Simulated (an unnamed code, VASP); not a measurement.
# SnO: VASP beside the unnamed code

```
Sn O
1.0
     3.58557    0.00000    0.00000
     0.00000    3.58557    0.00000
     0.00000    0.00000    4.49842
Sn O
2 2
Direct
  0.50000 0.00000 0.26550
  0.00000 0.50000 0.73450
  0.00000 0.00000 0.00000
  0.50000 0.50000 0.00000
```

Change from the starting cell: hydrostatic strain -5.5%.

Alike in both runs: task single point; functional PBE; k mesh 6 × 6 × 6; occupations fermi-dirac, width 0.02 eV; no spin polarisation.

|  | VASP | unnamed code |
| --- | --- | --- |
| version | VASP 6.6.1 | unnamed code |
| potentials or method | VASP PAW PBE potentials, release 64 (Sn_d, O_h) | plane waves, PAW |
| plane-wave cutoff (eV) | 1340 | 420 |
| valence electrons in the cell | 40 | 40 |

```tsv
	VASP	unnamed code	unnamed code less VASP
pressure (GPa)	20.4	20.1	-0.30
traceless stress, the component that is largest in VASP (GPa)	-6.13	-6.22	-0.083
rms of the force components (eV/Å)	0.261	0.221	-0.0395
```

Atom by atom the forces differ by 0.039 eV/Å (rms over components).

Time and hardware:

|  | VASP | unnamed code |
| --- | --- | --- |
| wall time | not given | 1.2 s |
| run on | 1 core | 4 threads |
| processor | Intel Xeon Platinum 8559C (Emerald Rapids) | Arm Neoverse V1 |
| launch command | `mpirun -np 1 vasp_std > vasp.out` | `dft run input.yaml --threads 4 --pin off --max-ram 5529MiB --backend cpu --events-out ev --progress --plain --runs-dir out` |

Each run was timed once on a shared host, so it is rough. A time includes anything else that the run computed. The unnamed code was a development build.
